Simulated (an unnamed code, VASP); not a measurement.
## CdC4: VASP beside the unnamed code

```
CELL_PARAMETERS angstrom
-2.53969 2.53969 2.53969
2.53969 -2.53969 2.53969
2.53969 2.53969 -2.53969
ATOMIC_POSITIONS crystal
Cd 0.00000 0.00000 0.00000
C 0.00000 0.00000 0.50000
C 0.00000 0.50000 0.00000
C 0.50000 0.00000 0.00000
C 0.50000 0.50000 0.50000
```

Change from the starting cell: species swapped into the MnGa4 type (Im-3m, No. 229).

Alike in both runs: task relaxation of cell and atoms; functional PBE; k mesh 10 × 10 × 10; occupations gaussian, width 0.1 eV; no spin polarisation.

|  | VASP | unnamed code |
| --- | --- | --- |
| version | VASP 6.6.1 | unnamed code |
| potentials or method | VASP PAW PBE potentials, release 64 (Cd_sv_GW, C) | scalar-relativistic, plane waves, PAW |
| plane-wave cutoff (eV) | 700 | 420 |
| valence electrons in the cell | 36 | 36 |

The unnamed code gave:

| Quantity | Value |
| --- | --- |
| gap on the k mesh at the Fermi level, each at its own relaxed structure (eV) | none |
| relaxed volume (Å³/atom) | 13.19 |
| relaxed length of the cell vector where the two differ most in proportion (Å) | 4.408 |

Question: Estimate VASP's values.

Answer: gap on the k mesh at the Fermi level, each at its own relaxed structure (eV): none; relaxed volume (Å³/atom): 13.19; relaxed length of the cell vector where the two differ most in proportion (Å): 4.409.

A gap of «none» marks a metal or a gap that the smearing closes.

Time and hardware:

|  | VASP | unnamed code |
| --- | --- | --- |
| wall time | not given | 17 s |
| run on | 1 core | 1 thread |
| processor | Intel Xeon Platinum 8375C (Ice Lake) | Arm Neoverse V1 |
| launch command | `mpirun -np 1 vasp_std > vasp.out` | `dft run input.yaml --threads 1 --pin off --max-ram 2048MiB --backend cpu --events-out ev --progress --plain --runs-dir out` |

Each time is that of a single run on a host shared with other jobs, which can slow it. The unnamed code's time covers its whole relaxation, of 4 steps. The unnamed code was a development build. These times show the scale of the cost.
